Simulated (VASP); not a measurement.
# C (R-3m) in VASP: notebook, part 2 of 2

VASP 6.6.1. Earlier steps stand in the parts before.

**3. Single point, r2SCAN**

The input, POSCAR:

```
C
1.0
   -0.1882676870      1.6944091832      1.6944091832
    1.6944091832     -0.1882676870      1.6944091832
    1.6944091832      1.6944091832     -0.1882676870
C
2
Direct
    0.5000000000      0.5000000000      0.5000000000
    0.7500000000      0.7500000000      0.7500000000
```

The input, INCAR.step1:

```
PREC     = Accurate       # precision mode
ENCUT    = 1430           # plane-wave cutoff, eV
ISMEAR   = 0              # smearing method
SIGMA    = 0.05           # smearing width, eV
LREAL    = F              # projectors in reciprocal space
LASPH    = T              # aspherical terms in the spheres
NELM     = 120            # most SCF steps
NBANDS   = 11             # bands
GGA      = PE             # functional
ALGO     = Normal         # electronic algorithm
EDIFF    = 1E-5           # SCF threshold, eV
LWAVE    = T              # write WAVECAR
LCHARG   = F              # write CHGCAR
GGA_COMPAT= F
```

The input, INCAR.step2:

```
PREC     = Accurate       # precision mode
ENCUT    = 1430           # plane-wave cutoff, eV
EDIFF    = 1E-6           # SCF threshold, eV
ISMEAR   = 0              # smearing method
SIGMA    = 0.05           # smearing width, eV
LREAL    = F              # projectors in reciprocal space
LASPH    = T              # aspherical terms in the spheres
NELM     = 120            # most SCF steps
ALGO     = Normal         # electronic algorithm
ISIF     = 2              # what is computed and relaxed
LWAVE    = F              # write WAVECAR
LCHARG   = F              # write CHGCAR
METAGGA  = R2SCAN         # meta-GGA
LMIXTAU  = T            
NBANDS   = 11             # bands
ISTART   = 1            
GGA_COMPAT= F
```

The input, KPOINTS:

```
Automatic mesh
0
Gamma
  12 12 12
```

Potentials or basis: VASP PAW PBE potentials, release 64 (C_h).

Launch:

```console
> cat potpaw_PBE.64/C_h/POTCAR > POTCAR
> cp INCAR.step1 INCAR
> mpirun -np 1 vasp_std > vasp.out
> cp INCAR.step2 INCAR
> mpirun -np 1 vasp_std > vasp.out
```

OUTCAR:

```text
PREC = Accurate
   ENCUT = 1430
   EDIFF = 1E-6
   ISMEAR = 0
   LREAL = F
   LASPH = T
   NELM = 120
   ISIF = 2
   METAGGA = R2SCAN
   ISTART = 1

 ion  position               nearest neighbor table
   1  0.500  0.500  0.500-   2 1.39
   2  0.750  0.750  0.750-   1 1.39

  LATTYP: Found a trigonal (rhomboedric) cell.
 ALAT       =     2.4036409221
 COS(alpha) =     0.3865030675

  Lattice vectors:

 A1 = (  -0.1882676870,   1.6944091832,   1.6944091832)
 A2 = (   1.6944091832,  -0.1882676870,   1.6944091832)
 A3 = (   1.6944091832,   1.6944091832,  -0.1882676870)

Analysis of symmetry for initial positions (statically):
=====================================================================
 Subroutine PRICEL returns:
 Original cell was already a primitive cell.

 Routine SETGRP: Setting up the symmetry group for a
 trigonal (rhombohedral) supercell.

 Subroutine GETGRP returns: Found 12 space group operations
 (whereof  6 operations were pure point group operations)
 out of a pool of 12 trial point group operations.

The static configuration has the point symmetry C_3v.
 The point group associated with its full space group is D_3d.

Analysis of symmetry for dynamics (positions and initial velocities):
=====================================================================
 Subroutine PRICEL returns:
 Original cell was already a primitive cell.

 Routine SETGRP: Setting up the symmetry group for a
 trigonal (rhombohedral) supercell.

 Subroutine GETGRP returns: Found 12 space group operations
 (whereof  6 operations were pure point group operations)
 out of a pool of 12 trial point group operations.

The dynamic configuration has the point symmetry C_3v.
 The point group associated with its full space group is D_3d.

 Subroutine INISYM returns: Found 12 space group operations
 (whereof  6 operations are pure point group operations),
 and found     1 'primitive' translations

----------------------------------------------------------------------------------------

                                     Primitive cell

  volume of cell :      11.3443

  direct lattice vectors                    reciprocal lattice vectors
    -0.188267687  1.694409183  1.694409183    -0.249956986  0.281201609  0.281201609
     1.694409183 -0.188267687  1.694409183     0.281201609 -0.249956986  0.281201609
     1.694409183  1.694409183 -0.188267687     0.281201609  0.281201609 -0.249956986

  length of vectors
     2.403640922  2.403640922  2.403640922     0.469709681  0.469709681  0.469709681

  position of ions in fractional coordinates (direct lattice)
     0.500000000  0.500000000  0.500000000
     0.750000000  0.750000000  0.750000000

  ion indices of the primitive-cell ions
   primitive index   ion index
                 1           1
                 2           2

----------------------------------------------------------------------------------------

 KPOINTS: Automatic mesh

[... 25 lines left out ...]
  0.083333 -0.000000 -0.000000      6.000000
  0.166667  0.000000  0.000000      6.000000
  0.250000 -0.000000 -0.000000      6.000000
  0.333333  0.000000 -0.000000      6.000000
  0.416667 -0.000000  0.000000      6.000000
[... 16 lines left out ...]
  0.500000  0.166667  0.000000     12.000000
 -0.416667  0.166667 -0.000000     12.000000
 [... further k-points ...]
   k-points           NKPTS =    189   k-points in BZ     NKDIM =    189   number of bands    NBANDS=     11
   number of dos      NEDOS =    301   number of ions     NIONS =      2
   total plane-waves  NPLWV =  27000
   dimension x,y,z NGX =    30 NGY =   30 NGZ =   30
   dimension x,y,z NGXF=    60 NGYF=   60 NGZF=   60
   ions per type =               2
   NGX,Y,Z   is equivalent  to a cutoff of  20.75, 20.75, 20.75 a.u.
   NGXF,Y,Z  is equivalent  to a cutoff of  41.50, 41.50, 41.50 a.u.
 SYSTEM =  unknown system
   PREC   = accura    normal or accurate (medium, high low for compatibility)
   ISTART =      1    job   : 0-new  1-cont  2-samecut
   ICHARG =      0    charge: 1-file 2-atom 10-const
   ISPIN  =      1    spin polarized calculation?
   LNONCOLLINEAR =      F non collinear calculations
   LSORBIT =      F    spin-orbit coupling
   LASPH  =      T    aspherical Exc in radial PAW
   ENCUT  = 1430.0 eV 105.10 Ry   10.25 a.u.   7.41  7.41  7.41*2*pi/ulx,y,z
   NELM   =    120;   NELMIN=  2; NELMDL=  0     # of ELM steps
   EDIFF  = 0.1E-05   stopping-criterion for ELM
   LREAL  =      F    real-space projection
   EDIFFG = 0.1E-04   stopping-criterion for IOM
   NSW    =      0    number of steps for IOM
   IBRION =     -1    ionic relax: 0-MD 1-quasi-New 2-CG
   NFREE  =      0    steps in history (QN), initial steepest desc. (CG)
   ISIF   =      2    stress and relaxation
   ISYM   =      2    0-nonsym 1-usesym 2-fastsym
   POTIM  = 0.5000    time-step for ionic-motion
   TEBEG  =    0.0;   TEEND  =   0.0 temperature during run
   PSTRESS=    0.0 pullay stress
   NELECT =       8.0000    total number of electrons
   NUPDOWN=      -1.0000    fix difference up-down
   EMIN   =  10.00;   EMAX   =-10.00  energy-range for DOS
   EFERMI =   0.00;   METHOD = LEGACY
   ISMEAR =     0;   SIGMA  =   0.05  broadening in eV -4-tet -1-fermi 0-gaus
   EFERMI_NEDOS =   21; number of points for ismear=-14 and -15
   IALGO  =     38    algorithm
   IMIX   =      4    mixing-type and parameters
     AMIX     =   0.40;   BMIX     =  1.00
     AMIX_MAG =   1.60;   BMIX_MAG =  1.00
  volume/ion in A,a.u.               =       5.67        38.28
  Fermi-wavevector in a.u.,A,eV,Ry     =   1.457178  2.753668 28.890189  2.123369
  Thomas-Fermi vector in A             =   2.574010
   LORBIT       =      0    0 simple, 1 ext, 2 COOP (PROOUT), +10 PAW based schemes
   METAGGA = R2SCAN    functional components
   LHFCALC =     F    Hartree Fock is set to
   AEXX    =    0.0000 exact exchange contribution
   IVDW    =     0    specifies the selected vdW correction
   LEPSILON=     F    determine dielectric tensor
   LRPA    =     F    only Hartree local field effects (RPA)
 non-spin polarized calculation
 Gauss-broadening in eV      SIGMA  =   0.05
  energy-cutoff  :     1430.00
  volume of cell :       11.34
 maximum number of plane-waves:      1414
 NGX is ok and might be reduce to    30

 number of electron       8.0000000 magnetization

 Free energy of the ion-electron system (eV)
  ---------------------------------------------------
  ext. energy  EPLUGINS =         0.00000000
  ---------------------------------------------------
  free energy    TOTEN  =       -18.94778101 eV

  energy without entropy =      -18.94778101  energy(sigma->0) =      -18.94778101

 E-fermi :  11.4293     XC(G=0): -14.2536

 val. band max:       11.1356357001   @ k =   0.0000   0.0000   0.0000
 cond. band min:      13.8464080133   @ k =   0.5000   0.5000  -0.0000
 fundamental gap:      2.7107723133
 Fermi energy:        11.4292977275

 k-point     1 :       0.0000    0.0000    0.0000
  band No.  band energies     occupation
      1     -11.8738      2.00000
      2      10.1661      2.00000
      3      11.1356      2.00000
      4      11.1356      2.00000
      5      15.1254      0.00000
      6      15.1254      0.00000
      7      17.8009      0.00000
      8      27.9976      0.00000
      9      31.7655      0.00000
     10      38.8394      0.00000
     11      38.8394      0.00000
[... 309 lines left out ...]
 k-point    24 :      -0.4167    0.1667   -0.0000
  band No.  band energies     occupation
      1      -6.3337      2.00000
      2      -2.1698      2.00000
      3       5.3394      2.00000
      4       7.9497      2.00000
      5      19.2838      0.00000
      6      21.0887      0.00000
      7      24.4918      0.00000
      8      26.7758      0.00000
      9      30.9677      0.00000
     10      35.6824      0.00000
     11      37.5651      0.00000

 [... further k-points ...]

------------------------ aborting loop because EDIFF is reached ----------------------------------------

  FORCE on cell =-STRESS in cart. coord.  units (eV):
  Direction    XX          YY          ZZ          XY          YZ          ZX
  --------------------------------------------------------------------------------------
  -------------------------------------------------------------------------------------
  Total        0.9719890      0.9719890      0.9719890      4.9231919      4.9231919      4.9231919
  in kB      137.2763205    137.2763205    137.2763205    695.3141506    695.3141506    695.3141506
  external PRESSURE =     137.2763205 kB  Pullay stress =       0.0000000 kB

 VOLUME and BASIS-vectors are now :
 -----------------------------------------------------------------------------
  energy-cutoff  :     1430.00
  volume of cell :       11.34
      direct lattice vectors                 reciprocal lattice vectors
    -0.188267687  1.694409183  1.694409183    -0.249956986  0.281201609  0.281201609
     1.694409183 -0.188267687  1.694409183     0.281201609 -0.249956986  0.281201609
     1.694409183  1.694409183 -0.188267687     0.281201609  0.281201609 -0.249956986

 POSITION                                       TOTAL-FORCE (eV/Angst)
 -----------------------------------------------------------------------------------
      1.60028      1.60028      1.60028        -1.238501     -1.238501     -1.238501
      2.40041      2.40041      2.40041         1.238501      1.238501      1.238501
 -----------------------------------------------------------------------------------
    total drift:                                0.000000     -0.000000     -0.000000

  FREE ENERGIE OF THE ION-ELECTRON SYSTEM (eV)
  ---------------------------------------------------
  free  energy   TOTEN  =       -18.9477810065 eV

  energy  without entropy=      -18.9477810065  energy(sigma->0) =      -18.94778101
```

Wall time 2.7 min (1 thread of Intel Xeon Platinum 8488C (Sapphire Rapids), shared host); peak memory 0.22 GiB.

Results:

```
Free energy            : -18.9478 eV
Pressure               : 13.7 GPa
Largest force          : 2.145 eV/Å
Band gap on the k mesh : 2.71 eV (least direct gap 3.99 eV)
```

Forces in eV/Å, atoms in the order of the input:
```
C   -1.239 -1.239 -1.239
C    1.239  1.239  1.239
```

Caveat: the cell stands under pressure; the PAW data sets were made with another functional, which shifts forces and pressure a little. A k mesh can miss the band edges.

**4. Single point, r2SCAN**

The input, POSCAR:

```
C
1.0
    0.9436570120      2.3591425301      2.3591425301
    2.3591425301      0.9436570120      2.3591425301
    2.3591425301      2.3591425301      0.9436570120
C
2
Direct
    0.5000000000      0.5000000000      0.5000000000
    0.7500000000      0.7500000000      0.7500000000
```

The input, INCAR.step1:

```
PREC = Accurate
ENCUT = 1430
ISMEAR = 0
SIGMA = 0.05
LREAL = F
LASPH = T
NELM = 120
NBANDS = 11
GGA = PE
ALGO = Normal
EDIFF = 1E-5
LWAVE = T
LCHARG = F
GGA_COMPAT = F
```

The input, INCAR.step2:

```
PREC = Accurate
ENCUT = 1430
EDIFF = 1E-6
ISMEAR = 0
SIGMA = 0.05
LREAL = F
LASPH = T
NELM = 120
ALGO = Normal
ISIF = 2
LWAVE = F
LCHARG = F
METAGGA = R2SCAN
LMIXTAU = T
NBANDS = 11
ISTART = 1
GGA_COMPAT = F
```

The input, KPOINTS:

```
regular mesh
0
Gamma
  12 12 12
```

Launch:

```console
> cat potpaw_PBE.64/C_h/POTCAR > POTCAR
> cp INCAR.step1 INCAR
> mpirun -np 1 vasp_std > vasp.out
> cp INCAR.step2 INCAR
> mpirun -np 1 vasp_std > vasp.out
```

Wall time 15 min (1 thread of AMD EPYC 7R13 (Zen 3), shared host); peak memory 0.36 GiB.

The run converged. Its results:

| Item | Value |
| --- | --- |
| Free energy | -11.3831 eV |
| Pressure | 148.9 GPa |
| Largest force | 0.749 eV/Å |
| Band gap on the k mesh | zero (bands 4 and 5 overlap by 7.11 eV) |

Forces on the atoms (eV/Å):
```
C   -0.432 -0.432 -0.432
C    0.432  0.432  0.432
```

Stress tensor (GPa, compression positive):
```
 148.90 -105.09 -105.09
-105.09  148.90 -105.09
-105.09 -105.09  148.90
```

Levels at points of the mesh, in eV from the Fermi level:
| k point | band 1 | band 2 | band 3 | band 4 | band 5 | band 6 | band 7 | band 8 | band 9 |
| --- | --- | --- | --- | --- | --- | --- | --- | --- | --- |
| (0.00, 0.00, 0.00) | -26.18 | -10.05 | -6.20 | 4.56 | 4.56 | 12.85 | 12.85 | 22.31 | 25.16 |
| (0.50, 0.00, 0.00) | -16.39 | -16.15 | -2.52 | -1.82 | -0.95 | 9.04 | 10.82 | 14.10 | 16.32 |
| (0.50, 0.50, 0.00) | -16.35 | -15.94 | -4.35 | -1.95 | -0.34 | 8.08 | 14.14 | 15.02 | 19.70 |
| (0.50, 0.50, 0.50) | -25.80 | -14.02 | 1.29 | 4.46 | 4.46 | 13.08 | 13.08 | 14.01 | 25.88 |

Caveat: the cell stands under pressure; the PAW data sets were made with another functional, which shifts forces and pressure a little.

**5. Overview**

| cell | gap on the mesh (eV) | pressure (GPa) | largest force (eV/Å) |
| --- | --- | --- | --- |
| a = 2.699 Å, angles 52.2°, 2 atoms | 0.72 | 14.0 | 1.29 |
| a = 2.404 Å, angles 67.3°, 2 atoms | 2.71 | 13.7 | 2.15 |
| a = 3.467 Å, angles 33.6°, 2 atoms | none | 148.9 | 0.75 |

Alike in all rows: task single point; level r2SCAN; potentials or basis VASP PAW PBE potentials, release 64 (C_h); no spin polarisation; k mesh 12 × 12 × 12; cutoff (eV) 1430; smearing gaussian 0.05 eV.

Caveats: the cell stands under pressure; the PAW data sets were made with another functional, which shifts forces and pressure a little.

Absolute energies hang on the potentials; compare differences alone.
